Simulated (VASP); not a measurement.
A run of VASP 6.6.1 is set up as follows.

File INCAR:

```
PREC     = Accurate       # precision mode
ENCUT    = 520            # plane-wave cutoff, eV
EDIFF    = 1E-6           # SCF threshold, eV
ISMEAR   = -1             # smearing method
SIGMA    = 0.01           # smearing width, eV
LREAL    = Auto         
LASPH    = T              # aspherical terms in the spheres
NELM     = 120            # most SCF steps
ALGO     = Normal         # electronic algorithm
ISIF     = 2              # what is computed and relaxed
LWAVE    = F              # write WAVECAR
LCHARG   = F              # write CHGCAR
GGA      = PE             # functional
NBANDS   = 90             # bands
NELECT   = 136.0        
GGA_COMPAT= F
```

Contents of KPOINTS:

```
Automatic mesh
0
Gamma
  1 1 1
  0.25 0.25 0.25
```

Contents of POSCAR:

```
Si16C16Cl
1.0
    6.1879230300      0.0000000600      0.0000000000
   -3.0939615600      5.3588985100      0.0000000000
    0.0000000000      0.0000000000     10.1287833600
Si C Cl
16 16 1
Direct
    0.3400076395      0.1597699561      0.9460531102
    0.1654022305      0.3343116103      0.4378200068
   -0.0004504966     -0.0051340774      0.6847283384
   -0.0034219803     -0.0035232986      0.1915970488
    0.3408093753      0.6769670993      0.9435473798
    0.1647116945      0.8335718584      0.4350620251
   -0.0034054000      0.5014004268      0.6836713506
   -0.0041979036      0.5015730369      0.1910467359
    0.8223376848      0.1583676103      0.9429147273
    0.6651772316      0.3356837150      0.4352725143
    0.5007089309     -0.0011776730      0.6667005069
    0.4982201628     -0.0001519025      0.1934582793
    0.8339540982      0.6648494916      0.9452879640
    0.6663932348      0.8338933741      0.4351610498
    0.5037051604      0.5005177771      0.6847662501
    0.5018170614      0.5024045454      0.1913615813
    0.3477726452      0.1519360700      0.7376679641
    0.1636991714      0.3344566028      0.2522993048
   -0.0009271904     -0.0020153395      0.4986207939
   -0.0080665405     -0.0171602428      0.0128868390
    0.3464078696      0.6896906094      0.7360487173
    0.1639394485      0.8336295195      0.2527768547
   -0.0016829318      0.5012496495      0.4978295834
   -0.0080922653      0.5050795411      0.0112791434
    0.8093737788      0.1517655074      0.7364558738
    0.6630746773      0.3345487803      0.2526790147
    0.5004232690      0.0007374594      0.4868227333
    0.5003320928     -0.0011772998      0.0102721123
    0.8339867755      0.6650900261      0.7524517732
    0.6649349893      0.8350477158      0.2527542459
    0.5014381910      0.5018510735      0.4988103527
    0.5172460536      0.5081979000      0.0130511232
    0.1711329560      0.3302376387      0.8564713739
```

Potentials or basis: VASP PAW PBE potentials, release 64 (Si, C, Cl).

Command:

```console
$ cat potpaw_PBE.64/Si/POTCAR potpaw_PBE.64/C/POTCAR potpaw_PBE.64/Cl/POTCAR > POTCAR
$ mpirun -np 1 vasp_std > vasp.out
```

Q: Estimate the largest force.

A: 0.517 eV/Å.

Forces on the atoms (eV/Å):
```
Si   0.020 -0.038 -0.098
Si   0.107 -0.089 -0.008
Si   0.005 -0.102 -0.070
Si  -0.099  0.054 -0.013
Si  -0.190 -0.065  0.003
Si   0.107 -0.026  0.028
Si   0.182 -0.066  0.076
Si  -0.099  0.028 -0.092
Si  -0.003  0.136  0.049
Si   0.149 -0.064 -0.063
Si   0.065 -0.079 -0.011
Si  -0.078  0.095 -0.007
Si  -0.010  0.092  0.000
Si   0.139 -0.052  0.019
Si   0.155  0.023 -0.060
Si  -0.109  0.116  0.072
C    0.031 -0.013 -0.176
C    0.189 -0.076 -0.001
C   -0.104  0.075 -0.013
C    0.005 -0.074 -0.066
C   -0.133  0.040  0.095
C    0.137 -0.057 -0.057
C   -0.123  0.031  0.090
C    0.070  0.039  0.112
C   -0.016  0.136  0.091
C    0.253 -0.097  0.018
C   -0.174  0.026  0.023
C    0.110 -0.045  0.018
C   -0.156  0.061 -0.002
C    0.135 -0.168  0.067
C   -0.072 -0.008 -0.048
C   -0.022 -0.019 -0.076
Cl  -0.472  0.186  0.100
```

Caveat: the k points lie up to 0.59 Å⁻¹ apart; the cell carries a net charge on a neutralising background, which shifts energy and pressure.

Time and hardware: the PBE single point behind this (33 atoms in its input) needed 12 min of wall time on one MPI rank of Intel Xeon 8481C. The host was shared, so the time is rough.
